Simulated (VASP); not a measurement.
# Nb3Sn (Pm-3n) in VASP: single point with LDA

Aim: the single point of Nb3Sn with LDA.

Everything below comes from runs of VASP 6.6.1. Logs are shortened: lines on timing, memory, paths and dates and some standing lists are left out, and cuts for length are marked.

### Step 1. The cell of the first run

The structure is cubic, space group Pm-3n (No. 223). Conventional cell: a = 5.221 Å, b = 5.221 Å, c = 5.221 Å, α = 90.00°, β = 90.00°, γ = 90.00°. Nb (site symmetry -4m2) has 10 Nb at 2.61 to 3.20 Å and 4 Sn at 2.92 Å within 3.4 Å. Sn (site symmetry m-3) has 12 Nb at 2.92 Å within 3.8 Å.

### Step 2. Single point, LDA

File INCAR:

```
SYSTEM = Nb3Sn
PREC     = Accurate       ! precision mode
ENCUT    = 590            ! plane-wave cutoff, eV
EDIFF    = 1E-6           ! SCF threshold, eV
ISMEAR   = 0              ! smearing method
SIGMA    = 0.1            ! smearing width, eV
LREAL    = .FALSE.        ! projectors in reciprocal space
LASPH    = .TRUE.         ! aspherical terms in the spheres
NELM     = 300            ! most SCF steps
ALGO     = All            ! electronic algorithm
ISIF     = 2              ! what is computed and relaxed
LWAVE    = .FALSE.        ! write WAVECAR
LCHARG   = .FALSE.        ! write CHGCAR
NBANDS   = 63             ! bands
GGA_COMPAT= .FALSE.      
ISEARCH  = 1            
KPAR     = 4
```

File KPOINTS:

```
regular mesh
0
G
  8 8 8
  0 0 0
```

File POSCAR:

```
Nb3Sn
1.0
    5.2208277035      0.0000000000      0.0000000000
    0.0000000000      5.2208277035      0.0000000000
    0.0000000000      0.0000000000      5.2208277035
Nb Sn
6 2
Direct
    0.2500000000      0.0000000000      0.5000000000
    0.5000000000      0.7500000000      0.0000000000
    0.7500000000      0.0000000000      0.5000000000
    0.5000000000      0.2500000000      0.0000000000
    0.0000000000      0.5000000000      0.7500000000
    0.0000000000      0.5000000000      0.2500000000
    0.0000000000      0.0000000000      0.0000000000
    0.5000000000      0.5000000000      0.5000000000
```

Potentials or basis: VASP PAW LDA potentials, release 64 (Nb_sv, Sn_d).

The run is started by

```sh
$ cat potpaw_LDA.64/Nb_sv/POTCAR potpaw_LDA.64/Sn_d/POTCAR > POTCAR
$ mpirun -np 4 vasp_std > vasp.out
```

OUTCAR:

```text
SYSTEM = Nb3Sn
   PREC = Accurate
   ENCUT = 590
   EDIFF = 1E-6
   ISMEAR = 0
   LREAL = .FALSE.
   LASPH = .TRUE.
   NELM = 300
   ISIF = 2

 ion  position               nearest neighbor table
   1  0.250  0.000  0.500-   3 2.61   3 2.61   8 2.92   7 2.92   8 2.92   7 2.92
   2  0.500  0.750  0.000-   4 2.61   4 2.61   8 2.92   8 2.92   7 2.92   7 2.92
   3  0.750  0.000  0.500-   1 2.61   1 2.61   8 2.92   7 2.92   8 2.92   7 2.92
   4  0.500  0.250  0.000-   2 2.61   2 2.61   8 2.92   8 2.92   7 2.92   7 2.92
   5  0.000  0.500  0.750-   6 2.61   6 2.61   8 2.92   7 2.92   7 2.92   8 2.92
   6  0.000  0.500  0.250-   5 2.61   5 2.61   8 2.92   7 2.92   7 2.92   8 2.92
   7  0.000  0.000  0.000-   1 2.92   2 2.92   3 2.92   4 2.92   5 2.92   6 2.92   1 2.92   3 2.92
                             5 2.92   6 2.92   2 2.92   4 2.92
   8  0.500  0.500  0.500-   1 2.92   2 2.92   3 2.92   4 2.92   5 2.92   6 2.92   2 2.92   4 2.92
                             1 2.92   3 2.92   5 2.92   6 2.92

  LATTYP: Found a simple cubic cell.
 ALAT       =     5.2208277035

  Lattice vectors:

 A1 = (   5.2208277035,   0.0000000000,   0.0000000000)
 A2 = (   0.0000000000,   5.2208277035,   0.0000000000)
 A3 = (   0.0000000000,   0.0000000000,   5.2208277035)

Analysis of symmetry for initial positions (statically):
=====================================================================
 Subroutine PRICEL returns:
 Original cell was already a primitive cell.

 Routine SETGRP: Setting up the symmetry group for a
 simple cubic supercell.

 Subroutine GETGRP returns: Found 48 space group operations
 (whereof 24 operations were pure point group operations)
 out of a pool of 48 trial point group operations.

The static configuration has the point symmetry T_h .
 The point group associated with its full space group is O_h .

Analysis of symmetry for dynamics (positions and initial velocities):
=====================================================================
 Subroutine PRICEL returns:
 Original cell was already a primitive cell.

 Routine SETGRP: Setting up the symmetry group for a
 simple cubic supercell.

 Subroutine GETGRP returns: Found 48 space group operations
 (whereof 24 operations were pure point group operations)
 out of a pool of 48 trial point group operations.

The dynamic configuration has the point symmetry T_h .
 The point group associated with its full space group is O_h .

 Subroutine INISYM returns: Found 48 space group operations
 (whereof 24 operations are pure point group operations),
 and found     1 'primitive' translations

----------------------------------------------------------------------------------------

                                     Primitive cell

  volume of cell :     142.3043

  direct lattice vectors                    reciprocal lattice vectors
     5.220827704  0.000000000  0.000000000     0.191540510  0.000000000  0.000000000
     0.000000000  5.220827704  0.000000000     0.000000000  0.191540510  0.000000000
     0.000000000  0.000000000  5.220827704     0.000000000  0.000000000  0.191540510

  length of vectors
     5.220827704  5.220827704  5.220827704     0.191540510  0.191540510  0.191540510

  position of ions in fractional coordinates (direct lattice)
     0.250000000  0.000000000  0.500000000
     0.500000000  0.750000000  0.000000000
     0.750000000  0.000000000  0.500000000
     0.500000000  0.250000000  0.000000000
     0.000000000  0.500000000  0.750000000
     0.000000000  0.500000000  0.250000000
     0.000000000  0.000000000  0.000000000
     0.500000000  0.500000000  0.500000000

  ion indices of the primitive-cell ions
   primitive index   ion index
                 1           1
                 2           2
                 3           3
                 4           4
                 5           5
                 6           6
                 7           7
                 8           8

----------------------------------------------------------------------------------------

 KPOINTS: regular mesh

Automatic generation of k-mesh.
 Grid dimensions read from file:
 generate k-points for:    8    8    8

 Generating k-lattice:

  Cartesian coordinates                     Fractional coordinates (reciprocal lattice)
     0.023942564  0.000000000  0.000000000     0.125000000  0.000000000  0.000000000
     0.000000000  0.023942564  0.000000000     0.000000000  0.125000000  0.000000000
     0.000000000  0.000000000  0.023942564     0.000000000  0.000000000  0.125000000

  Length of vectors
     0.023942564  0.023942564  0.023942564

  Shift w.r.t. Gamma in fractional coordinates (k-lattice)
     0.000000000  0.000000000  0.000000000

 Subroutine IBZKPT returns following result:
 ===========================================

 Found     35 irreducible k-points:

 Following reciprocal coordinates:
            Coordinates               Weight
  0.000000  0.000000  0.000000      1.000000
  0.125000  0.000000  0.000000      6.000000
  0.250000  0.000000  0.000000      6.000000
  0.375000  0.000000  0.000000      6.000000
  0.500000  0.000000  0.000000      3.000000
  0.125000  0.125000  0.000000     12.000000
[... 16 lines left out ...]
  0.375000  0.375000  0.125000     24.000000
  0.500000  0.375000  0.125000     24.000000
 [... further k-points ...]
   k-points           NKPTS =     35   k-points in BZ     NKDIM =     35   number of bands    NBANDS=     63
   number of dos      NEDOS =    301   number of ions     NIONS =      8
   total plane-waves  NPLWV =  74088
   dimension x,y,z NGX =    42 NGY =   42 NGZ =   42
   dimension x,y,z NGXF=    84 NGYF=   84 NGZF=   84
   ions per type =               6   2
   NGX,Y,Z   is equivalent  to a cutoff of  13.37, 13.37, 13.37 a.u.
   NGXF,Y,Z  is equivalent  to a cutoff of  26.75, 26.75, 26.75 a.u.
 SYSTEM =  Nb3Sn
   PREC   = accura    normal or accurate (medium, high low for compatibility)
   ISTART =      0    job   : 0-new  1-cont  2-samecut
   ICHARG =      2    charge: 1-file 2-atom 10-const
   ISPIN  =      1    spin polarized calculation?
   LNONCOLLINEAR =      F non collinear calculations
   LSORBIT =      F    spin-orbit coupling
   LASPH  =      T    aspherical Exc in radial PAW
   ENCUT  =  590.0 eV  43.36 Ry    6.59 a.u.  10.34 10.34 10.34*2*pi/ulx,y,z
   NELM   =    300;   NELMIN=  2; NELMDL= -5     # of ELM steps
   EDIFF  = 0.1E-05   stopping-criterion for ELM
   LREAL  =      F    real-space projection
   EDIFFG = 0.1E-04   stopping-criterion for IOM
   NSW    =      0    number of steps for IOM
   IBRION =     -1    ionic relax: 0-MD 1-quasi-New 2-CG
   NFREE  =      0    steps in history (QN), initial steepest desc. (CG)
   ISIF   =      2    stress and relaxation
   ISYM   =      2    0-nonsym 1-usesym 2-fastsym
   POTIM  = 0.5000    time-step for ionic-motion
   TEBEG  =    0.0;   TEEND  =   0.0 temperature during run
   PSTRESS=    0.0 pullay stress
   NELECT =     106.0000    total number of electrons
   NUPDOWN=      -1.0000    fix difference up-down
   EMIN   =  10.00;   EMAX   =-10.00  energy-range for DOS
   EFERMI =   0.00;   METHOD = LEGACY
   ISMEAR =     0;   SIGMA  =   0.10  broadening in eV -4-tet -1-fermi 0-gaus
   EFERMI_NEDOS =   21; number of points for ismear=-14 and -15
   IALGO  =     58    algorithm
   IMIX   =      4    mixing-type and parameters
     AMIX     =   0.40;   BMIX     =  1.00
     AMIX_MAG =   1.60;   BMIX_MAG =  1.00
  volume/ion in A,a.u.               =      17.79       120.04
  Fermi-wavevector in a.u.,A,eV,Ry     =   1.484012  2.804376 29.963998  2.202292
  Thomas-Fermi vector in A             =   2.597602
   LORBIT       =      0    0 simple, 1 ext, 2 COOP (PROOUT), +10 PAW based schemes
   GGA     = CA    functional components
   LHFCALC =     F    Hartree Fock is set to
   AEXX    =    0.0000 exact exchange contribution
   IVDW    =     0    specifies the selected vdW correction
   LEPSILON=     F    determine dielectric tensor
   LRPA    =     F    only Hartree local field effects (RPA)
 non-spin polarized calculation
 Gauss-broadening in eV      SIGMA  =   0.10
  energy-cutoff  :      590.00
  volume of cell :      142.30
 maximum number of plane-waves:      4680
 NGX is ok and might be reduce to    42

 number of electron     106.0000009 magnetization

 Free energy of the ion-electron system (eV)
  ---------------------------------------------------
  ext. energy  EPLUGINS =         0.00000000
  ---------------------------------------------------
  free energy    TOTEN  =       -78.25662559 eV

  energy without entropy =      -78.18361820  energy(sigma->0) =      -78.22012190

 E-fermi :  11.7457     XC(G=0): -12.7726

 val. band max:       11.7397646153   @ k =   0.1250   0.1250   0.0000
 cond. band min:      11.7518228188   @ k =   0.2500   0.0000   0.0000
 fundamental gap:      0.0120582035
 Fermi energy:        11.7456711575

 k-point     1 :       0.0000    0.0000    0.0000
  band No.  band energies     occupation
      1     -42.4605      2.00000
      2     -42.3727      2.00000
      3     -42.3727      2.00000
      4     -42.1161      2.00000
      5     -42.1161      2.00000
      6     -42.1161      2.00000
[... 55 lines left out ...]
     62      15.6990      0.00000
     63      15.7540      0.00000

 k-point     2 :       0.1250    0.0000    0.0000
  band No.  band energies     occupation
      1     -42.4550      2.00000
      2     -42.3752      2.00000
      3     -42.3655      2.00000
      4     -42.1271      2.00000
      5     -42.1161      2.00000
      6     -42.1161      2.00000
[... 55 lines left out ...]
     62      15.6068      0.00000
     63      15.6556      0.00000

 k-point     3 :       0.2500    0.0000    0.0000
  band No.  band energies     occupation
      1     -42.4411      2.00000
      2     -42.3824      2.00000
      3     -42.3429      2.00000
      4     -42.1580      2.00000
      5     -42.1161      2.00000
      6     -42.1161      2.00000
[... 1375 lines left out ...]
     62      14.6002      0.00000
     63      14.8641      0.00000

 k-point    24 :       0.5000    0.3750    0.1250
  band No.  band energies     occupation
      1     -42.3924      2.00000
      2     -42.3244      2.00000
      3     -42.2607      2.00000
      4     -42.2572      2.00000
      5     -42.2021      2.00000
      6     -42.1273      2.00000
[... 55 lines left out ...]
     62      14.4960      0.00000
     63      15.1694      0.00000

 [... further k-points ...]
[... 5 lines left out ...]
  --------------------------------------------------------------------------------------
  -------------------------------------------------------------------------------------
  Total        0.0779283      0.0779283      0.0779283     -0.0000000     -0.0000000     -0.0000000
  in kB        0.8773794      0.8773794      0.8773794     -0.0000000     -0.0000000     -0.0000000
  external PRESSURE =       0.8773794 kB  Pullay stress =       0.0000000 kB

 VOLUME and BASIS-vectors are now :
 -----------------------------------------------------------------------------
  energy-cutoff  :      590.00
  volume of cell :      142.30
      direct lattice vectors                 reciprocal lattice vectors
     5.220827704  0.000000000  0.000000000     0.191540510  0.000000000  0.000000000
     0.000000000  5.220827704  0.000000000     0.000000000  0.191540510  0.000000000
     0.000000000  0.000000000  5.220827704     0.000000000  0.000000000  0.191540510

 POSITION                                       TOTAL-FORCE (eV/Angst)
 -----------------------------------------------------------------------------------
      1.30521      0.00000      2.61041         0.000000     -0.000000      0.000000
      2.61041      3.91562      0.00000         0.000000      0.000000     -0.000000
      3.91562      0.00000      2.61041        -0.000000     -0.000000     -0.000000
      2.61041      1.30521      0.00000        -0.000000     -0.000000      0.000000
      0.00000      2.61041      3.91562        -0.000000      0.000000      0.000000
      0.00000      2.61041      1.30521        -0.000000      0.000000     -0.000000
      0.00000      0.00000      0.00000        -0.000000      0.000000      0.000000
      2.61041      2.61041      2.61041        -0.000000      0.000000      0.000000
 -----------------------------------------------------------------------------------
    total drift:                                0.000000     -0.000000     -0.000000

  FREE ENERGIE OF THE ION-ELECTRON SYSTEM (eV)
  ---------------------------------------------------
  free  energy   TOTEN  =       -78.2566255888 eV

  energy  without entropy=      -78.1836184548  energy(sigma->0) =      -78.22012202
```

Wall time 1.9 min (4 MPI ranks of AMD EPYC 9R45 (Zen 5), shared host); peak memory 0.69 GiB.

What came out:

* Free energy: -78.2566 eV
* Pressure: 0.1 GPa
* Band gap on the k mesh: zero (bands 53 and 54 overlap by 0.61 eV)

Caveat: spin-orbit coupling is left out, which moves the levels of the heavy elements.
